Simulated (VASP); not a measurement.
A run of VASP 6.6.1 is set up as follows.

File INCAR:

```
PREC     = Accurate       # precision mode
ENCUT    = 520            # plane-wave cutoff, eV
EDIFF    = 1E-8           # SCF threshold, eV
ISMEAR   = -1             # smearing method
SIGMA    = 0.02           # smearing width, eV
LREAL    = Auto         
LASPH    = True           # aspherical terms in the spheres
NELM     = 60             # most SCF steps
ALGO     = Normal         # electronic algorithm
ISIF     = 2              # what is computed and relaxed
LWAVE    = False          # write WAVECAR
LCHARG   = False          # write CHGCAR
GGA      = PE             # functional
LEFG     = True         
NBANDS   = 120            # bands
```

Contents of KPOINTS:

```
Automatic mesh
0
Gamma
  2 3 3
```

The input POSCAR:

```
SiO2
1.0
    9.7779913200      0.0000000000      0.0000000000
    0.0000000000      7.5445924900      0.0000000000
    0.0000000000      0.0000000000      9.4405095200
Si O
12 24
Direct
    0.0907290900      0.2046846600      0.3664461900
    0.5907290900      0.7953153400      0.6335538100
    0.9092709100      0.2046846600      0.6335538100
    0.4092709100      0.7953153400      0.3664461900
    0.9092709100      0.7953153400      0.6335538100
    0.4092709100      0.2046846600      0.3664461900
    0.0907290900      0.7953153400      0.3664461900
    0.5907290900      0.2046846600      0.6335538100
    0.0895386900      0.5000000000      0.1411081100
    0.5895386900      0.5000000000      0.8588918900
    0.9104613100      0.5000000000      0.8588918900
    0.4104613100      0.5000000000      0.1411081100
    0.0528509700      0.3245945900      0.2313554200
    0.5528509700      0.6754054100      0.7686445800
    0.9471490300      0.3245945900      0.7686445800
    0.4471490300      0.6754054100      0.2313554200
    0.9471490300      0.6754054100      0.7686445800
    0.4471490300      0.3245945900      0.2313554200
    0.0528509700      0.6754054100      0.2313554200
    0.5528509700      0.3245945900      0.7686445800
    0.2500000000      0.2300239200      0.4069727300
    0.7500000000      0.7699760800      0.5930272700
    0.7500000000      0.2300239200      0.5930272700
    0.2500000000      0.7699760800      0.4069727300
    0.0599047000      0.0000000000      0.3282268200
    0.5599047000      0.0000000000      0.6717731800
    0.9400953000      0.0000000000      0.6717731800
    0.4400953000      0.0000000000      0.3282268200
    0.0000000000      0.2655051600      0.5000000000
    0.5000000000      0.7344948400      0.5000000000
    0.0000000000      0.7344948400      0.5000000000
    0.5000000000      0.2655051600      0.5000000000
    0.0000000000      0.5000000000      0.0000000000
    0.5000000000      0.5000000000      0.0000000000
    0.2500000000      0.5000000000      0.1013384600
    0.7500000000      0.5000000000      0.8986615400
```

Potentials or basis: VASP PAW PBE potentials, release 64 (Si, O).

The run is started by

```console
$ cat potpaw_PBE.64/Si/POTCAR potpaw_PBE.64/O/POTCAR > POTCAR
$ mpirun -np 1 vasp_std > vasp.out
```

Q: Predict the band gap on the k mesh.

A: 5.72 eV (least direct gap 5.75 eV).

Q: What does it give for the largest force?

A: 0.344 eV/Å.

Q: Estimate the pressure.

A: 3.4 GPa.

Stress tensor (GPa, compression positive):
```
3.28 0.00 0.00
0.00 3.48 0.00
0.00 0.00 3.45
```

Caveat: the cell stands under pressure; without QUAD_EFG the Cq values of the log hold for a quadrupole moment of 1 mb, not for the nuclei. A k mesh can miss the band edges.

Time and hardware: the VASP run behind this (36 atoms in its input) took 21 min (wall time) on one MPI rank of Intel Xeon Platinum 8488C (Sapphire Rapids). The host was shared, so the time is rough.
